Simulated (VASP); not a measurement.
Crystal: Al3Ag.

```
CELL_PARAMETERS angstrom
4.08151 0.00000 0.00000
0.00000 4.08151 0.00000
0.00000 0.00000 4.08151
ATOMIC_POSITIONS crystal
Al 0.00000 0.50000 0.50000
Al 0.52450 0.00000 0.50000
Al 0.50000 0.50000 0.00000
Ag 0.00000 0.00000 0.00000
```

| Quantity | Value |
| --- | --- |
| Program | VASP 6.6.1 |
| Task | relaxation of the atoms |
| Functional | LDA |
| Potentials or basis | VASP PAW LDA potentials, release 64 (Al, Ag) |
| Cutoff | 450 eV |
| k mesh | 5 × 5 × 5 |
| Occupations | methfessel-paxton, width 0.1 eV |
| Spin | no spin polarisation |

At the start: pressure -5.8 GPa; volume 17.00 Å³/atom.

Q: How do energy, volume and symmetry change on relaxing?

A: Over 9 steps the energy falls by 3.9 meV/atom at a fixed cell; space group Pmm2 (No. 25, to 0.1 Å) before, Pm-3m (No. 221, to 0.1 Å).

The path:
| step | energy change (eV) | largest force on free atoms (eV/Å) | pressure (GPa) |
| --- | --- | --- | --- |
| 1 | 0.0000 | 0.3161 | -5.80 |
| 2 | -0.0067 | 0.2374 | -5.86 |
| 3 | -0.0139 | 0.0437 | -5.94 |
| 4 | -0.0139 | 0.0488 | -5.94 |
| 5 | -0.0142 | 0.0448 | -5.95 |
| 6 | -0.0148 | 0.0332 | -5.96 |
| 7 | -0.0156 | 0.0131 | -5.96 |
| 8 | -0.0157 | 0.0127 | -5.96 |
| 9 | -0.0157 | 0.0076 | -5.96 |

Final structure:
```xyz
4
Lattice="4.0815 0.0000 0.0000 0.0000 4.0815 0.0000 0.0000 0.0000 4.0815" Properties=species:S:1:pos:R:3 pbc="T T T"
Al    4.0792    2.0408    2.0408
Al    2.0436    0.0000    2.0408
Al    2.0408    2.0408    0.0000
Ag    0.0091    0.0000    0.0000
```

The LDA relaxation behind this (4 atoms in its input) needed 1.7 min on one MPI rank of Intel Xeon (Emerald Rapids). Launch command: `mpirun -np 1 vasp_std > vasp.out`. The host was shared, so the time is rough.
